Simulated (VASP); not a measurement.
# TiO2 (I-42d) in VASP: single point with r2SCAN

Aim: the single point of TiO2 with r2SCAN.

All numbers are computed with VASP 6.6.1; they aren't measurements. Logs are shortened: lines on timing, memory, paths and dates and some standing lists are left out, and cuts for length are marked.

### 1 The cell of the first run

Symmetry: I-42d, No. 122, tetragonal system. The conventional cell has a = 5.901 Å, b = 5.901 Å, c = 8.350 Å, α = 90.00°, β = 90.00°, γ = 90.00°. Ti (site symmetry -4) has 4 O at 1.81 Å within 2.4 Å. Within 2.4 Å of O (site symmetry 2) lie 2 Ti at 1.81 Å.

### 2 Single point, r2SCAN

POSCAR reads:

```
TiO2
1.0
   -2.9507447088      2.9507447088      4.1750841506
    2.9507447088     -2.9507447088      4.1750841506
    2.9507447088      2.9507447088     -4.1750841506
Ti O
2 4
Direct
    0.0000000000      0.0000000000      0.0000000000
    0.7500000000      0.2500000000      0.5000000000
    0.3750000000      0.1287760861      0.2537760861
    0.8787760861      0.6250000000      0.7537760861
    0.8712239139      0.1250000000      0.2462239139
    0.8750000000      0.1212239139      0.7462239139
```

INCAR.step1 reads:

```
SYSTEM = TiO2
PREC = Accurate
ENCUT = 520
ISMEAR = 0
SIGMA = 0.02
LREAL = .False.
LASPH = .True.
NELM = 80
NBANDS = 33
GGA = PE
ALGO = Normal
EDIFF = 1E-4
LWAVE = .True.
LCHARG = .False.
```

INCAR.step2 reads:

```
SYSTEM = TiO2
PREC = Accurate
ENCUT = 520
EDIFF = 1E-7
ISMEAR = 0
SIGMA = 0.02
LREAL = .False.
LASPH = .True.
NELM = 80
ALGO = Normal
ISIF = 2
LWAVE = .False.
LCHARG = .True.
METAGGA = R2SCAN
LMIXTAU = .True.
LELF = .True.
LVHAR = .True.
NBANDS = 33
ISTART = 1
```

KPOINTS reads:

```
Automatic mesh
0
Gamma
  6 6 6
  0 0 0
```

Potentials or basis: VASP PAW PBE potentials, release 64 (Ti_sv, O).

Run with:

```sh
$ cat potpaw_PBE.64/Ti_sv/POTCAR potpaw_PBE.64/O/POTCAR > POTCAR
$ cp INCAR.step1 INCAR
$ mpirun -np 1 vasp_std > vasp.out
$ cp INCAR.step2 INCAR
$ mpirun -np 1 vasp_std > vasp.out
```

OUTCAR:

```text
SYSTEM = TiO2
   PREC = Accurate
   ENCUT = 520
   EDIFF = 1E-7
   ISMEAR = 0
   LREAL = .False.
   LASPH = .True.
   NELM = 80
   ISIF = 2
   METAGGA = R2SCAN
   ISTART = 1

 ion  position               nearest neighbor table
   1  0.000  0.000  0.000-   4 1.81   3 1.81   5 1.81   6 1.81
   2  0.750  0.250  0.500-   3 1.81   4 1.81   5 1.81   6 1.81
   3  0.375  0.129  0.254-   2 1.81   1 1.81
   4  0.879  0.625  0.754-   1 1.81   2 1.81
   5  0.871  0.125  0.246-   1 1.81   2 1.81
   6  0.875  0.121  0.746-   1 1.81   2 1.81

  LATTYP: Found a body centered tetragonal cell.
 ALAT       =     5.9014894176
 C/A-ratio  =     1.4149255739

  Lattice vectors:

 A1 = (  -2.9507447088,   2.9507447088,   4.1750841506)
 A2 = (   2.9507447088,  -2.9507447088,   4.1750841506)
 A3 = (   2.9507447088,   2.9507447088,  -4.1750841506)

Analysis of symmetry for initial positions (statically):
=====================================================================
 Subroutine PRICEL returns:
 Original cell was already a primitive cell.

 Routine SETGRP: Setting up the symmetry group for a
 body centered tetragonal supercell.

 Subroutine GETGRP returns: Found  8 space group operations
 (whereof  4 operations were pure point group operations)
 out of a pool of 16 trial point group operations.

The static configuration has the point symmetry S_4 .
 The point group associated with its full space group is D_2d.

Analysis of symmetry for dynamics (positions and initial velocities):
=====================================================================
 Subroutine PRICEL returns:
 Original cell was already a primitive cell.

 Routine SETGRP: Setting up the symmetry group for a
 body centered tetragonal supercell.

 Subroutine GETGRP returns: Found  8 space group operations
 (whereof  4 operations were pure point group operations)
 out of a pool of 16 trial point group operations.

The dynamic configuration has the point symmetry S_4 .
 The point group associated with its full space group is D_2d.

 Subroutine INISYM returns: Found  8 space group operations
 (whereof  4 operations are pure point group operations),
 and found     1 'primitive' translations

----------------------------------------------------------------------------------------

[... 100 lines left out ...]
   EDIFF  = 0.1E-06   stopping-criterion for ELM
   LREAL  =      F    real-space projection
   EDIFFG = 0.1E-05   stopping-criterion for IOM
   NSW    =      0    number of steps for IOM
   IBRION =     -1    ionic relax: 0-MD 1-quasi-New 2-CG
   NFREE  =      0    steps in history (QN), initial steepest desc. (CG)
   ISIF   =      2    stress and relaxation
   ISYM   =      2    0-nonsym 1-usesym 2-fastsym
   POTIM  = 0.5000    time-step for ionic-motion
   TEBEG  =    0.0;   TEEND  =   0.0 temperature during run
   PSTRESS=    0.0 pullay stress
   NELECT =      48.0000    total number of electrons
   NUPDOWN=      -1.0000    fix difference up-down
   EMIN   =  10.00;   EMAX   =-10.00  energy-range for DOS
   EFERMI =   0.00;   METHOD = LEGACY
   ISMEAR =     0;   SIGMA  =   0.02  broadening in eV -4-tet -1-fermi 0-gaus
   EFERMI_NEDOS =   21; number of points for ismear=-14 and -15
   IALGO  =     38    algorithm
   IMIX   =      4    mixing-type and parameters
     AMIX     =   0.40;   BMIX     =  1.00
     AMIX_MAG =   1.60;   BMIX_MAG =  1.00
  volume/ion in A,a.u.               =      24.23       163.54
  Fermi-wavevector in a.u.,A,eV,Ry     =   1.131425  2.138083 17.417122  1.280122
  Thomas-Fermi vector in A             =   2.268124
   LORBIT       =      0    0 simple, 1 ext, 2 COOP (PROOUT), +10 PAW based schemes
   METAGGA = R2SCAN    functional components
   LHFCALC =     F    Hartree Fock is set to
   AEXX    =    0.0000 exact exchange contribution
   IVDW    =     0    specifies the selected vdW correction
   LEPSILON=     F    determine dielectric tensor
   LRPA    =     F    only Hartree local field effects (RPA)
 non-spin polarized calculation
 Gauss-broadening in eV      SIGMA  =   0.02
  energy-cutoff  :      520.00
  volume of cell :      145.41
 maximum number of plane-waves:      3944
 NGX is ok and might be reduce to    48

 number of electron      47.9999994 magnetization

 Free energy of the ion-electron system (eV)
  ---------------------------------------------------
  ext. energy  EPLUGINS =         0.00000000
  ---------------------------------------------------
  free energy    TOTEN  =       -68.96563099 eV

  energy without entropy =      -68.96563099  energy(sigma->0) =      -68.96563099

 E-fermi :  -2.6176     XC(G=0):  -6.8451

 val. band max:       -2.8215122548   @ k =   0.5000   0.0000   0.0000
 cond. band min:       0.9608723808   @ k =   0.0000   0.0000   0.0000
 fundamental gap:      3.7823846356
 Fermi energy:        -2.6175738984

 k-point     1 :       0.0000    0.0000    0.0000
  band No.  band energies     occupation
      1     -60.3396      2.00000
      2     -60.3290      2.00000
      3     -35.7038      2.00000
      4     -35.7038      2.00000
      5     -35.7038      2.00000
      6     -35.5779      2.00000
[... 853 lines left out ...]
     32       3.9882      0.00000
     33       4.8174      0.00000

 [... further k-points ...]

------------------------ aborting loop because EDIFF is reached ----------------------------------------

  FORCE on cell =-STRESS in cart. coord.  units (eV):
  Direction    XX          YY          ZZ          XY          YZ          ZX
  --------------------------------------------------------------------------------------
  -------------------------------------------------------------------------------------
  Total        0.3970179      0.3970179      0.3884649      0.0000000     -0.0000000      0.0000000
  in kB        4.3745380      4.3745380      4.2802963      0.0000000     -0.0000000      0.0000000
  external PRESSURE =       4.3431241 kB  Pullay stress =       0.0000000 kB

 VOLUME and BASIS-vectors are now :
 -----------------------------------------------------------------------------
  energy-cutoff  :      520.00
  volume of cell :      145.41
      direct lattice vectors                 reciprocal lattice vectors
    -2.950744709  2.950744709  4.175084151     0.000000000  0.169448749  0.119758065
     2.950744709 -2.950744709  4.175084151     0.169448749  0.000000000  0.119758065
     2.950744709  2.950744709 -4.175084151     0.169448749  0.169448749  0.000000000

 POSITION                                       TOTAL-FORCE (eV/Angst)
 -----------------------------------------------------------------------------------
      0.00000      0.00000      0.00000         0.000000     -0.000000      0.000000
      0.00000      2.95074      2.08754         0.000000     -0.000000      0.000000
      0.02228      1.47537      1.04377         0.001016     -0.000000      0.000000
      1.47537      2.97303      3.13131        -0.000000      0.001016      0.000000
     -1.47537      2.92846      3.13131         0.000000     -0.001016     -0.000000
     -0.02228      4.42612      1.04377        -0.001016     -0.000000     -0.000000
 -----------------------------------------------------------------------------------
    total drift:                                0.000000      0.000000      0.000001

  FREE ENERGIE OF THE ION-ELECTRON SYSTEM (eV)
  ---------------------------------------------------
  free  energy   TOTEN  =       -68.9656309947 eV

  energy  without entropy=      -68.9656309947  energy(sigma->0) =      -68.96563099
```

OUTCAR.step1:

```text
SYSTEM = TiO2
   PREC = Accurate
   ENCUT = 520
   ISMEAR = 0
   LREAL = .False.
   LASPH = .True.
   NELM = 80
[... 1103 lines left out ...]
      1.47537      2.97303      3.13131         0.000000      0.006172     -0.000000
     -1.47537      2.92846      3.13131         0.000000     -0.006172      0.000000
     -0.02228      4.42612      1.04377        -0.006172     -0.000000      0.000000
 -----------------------------------------------------------------------------------
    total drift:                                0.000000      0.000000      0.000001

  FREE ENERGIE OF THE ION-ELECTRON SYSTEM (eV)
  ---------------------------------------------------
  free  energy   TOTEN  =       -53.6936794004 eV

  energy  without entropy=      -53.6936794004  energy(sigma->0) =      -53.69367940
```

OSZICAR.step1:

```text
N       E                     dE             d eps       ncg     rms          rms(c)
DAV:   1     0.616960899583E+03    0.61696E+03   -0.23408E+04  1988   0.143E+03
DAV:   2     0.120808967905E+02   -0.60488E+03   -0.58173E+03  2613   0.426E+02
DAV:   3    -0.652016998461E+02   -0.77283E+02   -0.76696E+02  2853   0.163E+02
DAV:   4    -0.702939248932E+02   -0.50922E+01   -0.50853E+01  3189   0.389E+01
DAV:   5    -0.705063068204E+02   -0.21238E+00   -0.21234E+00  2662   0.559E+00    0.359E+01
DAV:   6    -0.539835747190E+02    0.16523E+02   -0.95246E+01  2858   0.924E+01    0.137E+01
DAV:   7    -0.539126932330E+02    0.70881E-01   -0.23053E+01  2837   0.385E+01    0.110E+01
DAV:   8    -0.536405793549E+02    0.27211E+00   -0.12339E+00  2659   0.125E+01    0.403E+00
DAV:   9    -0.537036394919E+02   -0.63060E-01   -0.33300E-01  3133   0.419E+00    0.155E+00
DAV:  10    -0.537042246715E+02   -0.58518E-03   -0.20531E-01  2619   0.542E+00    0.992E-01
DAV:  11    -0.536932109169E+02    0.11014E-01   -0.33520E-02  2781   0.207E+00    0.136E-01
DAV:  12    -0.536938451492E+02   -0.63423E-03   -0.40675E-03  2502   0.444E-01    0.114E-01
DAV:  13    -0.536937039955E+02    0.14115E-03   -0.63110E-04  2357   0.251E-01    0.453E-02
DAV:  14    -0.536936794004E+02    0.24595E-04   -0.15235E-04  1736   0.146E-01
   1 F= -.53693679E+02 E0= -.53693679E+02  d E =-.215108E-54
```

Run time: 33 min. Hardware: 1 thread of Intel Xeon 8259CL, shared host; peak memory 0.43 GiB.

Results:

| Property | Result |
| --- | --- |
| Free energy | -68.9656 eV |
| Pressure | 0.4 GPa |
| Band gap on the k mesh | 3.78 eV |

Caveat: the PAW data sets were made with another functional, which shifts forces and pressure a little.
